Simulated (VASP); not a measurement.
Here is a VASP 6.6.1 calculation.

File INCAR:

```
SYSTEM = SbSe5
  PREC = Accurate
  ENCUT = 500
  EDIFF = 1E-7
  ISMEAR = 0
  SIGMA = 0.2
  LREAL = .False.
  LASPH = .True.
  NELM = 120
  ALGO = Normal
  ISIF = 3
  LWAVE = .False.
  LCHARG = .False.
  GGA = PE
  IBRION = 2
  NSW = 36
  EDIFFG = -0.08
  GGA_COMPAT = .False.
  NELMIN = 4
```

KPOINTS

```
regular mesh
0
Gamma
  3 3 3
  0 0 0
```

POSCAR

```
SbSe5
1.0
    0.0000000000      4.3663578600      4.3663578600
    4.3663578600      0.0000000000      4.3663578600
    4.3663578600      4.3663578600      0.0000000000
Sb Se
1 5
Direct
    0.0000000000      0.0000000000      0.0000000000
    0.3750000000      0.3750000000      0.8750000000
    0.3750000000      0.8750000000      0.3750000000
    0.8750000000      0.3750000000      0.3750000000
    0.3750000000      0.3750000000      0.3750000000
    0.7500000000      0.7500000000      0.7500000000
```

Potentials or basis: VASP PAW PBE potentials, release 64 (Sb, Se).

Run with:

```bash
$ cat potpaw_PBE.64/Sb/POTCAR potpaw_PBE.64/Se/POTCAR > POTCAR
$ mpirun -np 1 vasp_std > vasp.out
```

(1) What does it give for the space group after relaxing (to 0.1 Å)?

(2) Predict the relaxed volume.

(3) Estimate the relaxed cell.

(4) What does it give for the band gap on the k mesh?

## Answers

(1) F-43m (No. 216).

(2) 21.93 Å³/atom.

(3) a = 5.709 Å, b = 5.709 Å, c = 5.709 Å, α = 60.00°, β = 60.00°, γ = 60.00°.

(4) zero (an odd number of electrons rules out a gap without spin polarisation).

Caveat: the k points lie up to 0.45 Å⁻¹ apart in the final cell, too coarse for converged energies and pressures of a metal; the volume moved by over 15 % at a fixed basis, so the end points are rough; spin-orbit coupling is left out, which moves the levels of the heavy elements; an odd number of electrons without spin polarisation forces a metal; a magnetic or distorted state may lie lower.

Time and hardware: the PBE cell relaxation behind this (6 atoms in its input) took 5.2 min of wall time on one MPI rank of Intel Xeon (Emerald Rapids). The host was shared, so the time is rough.
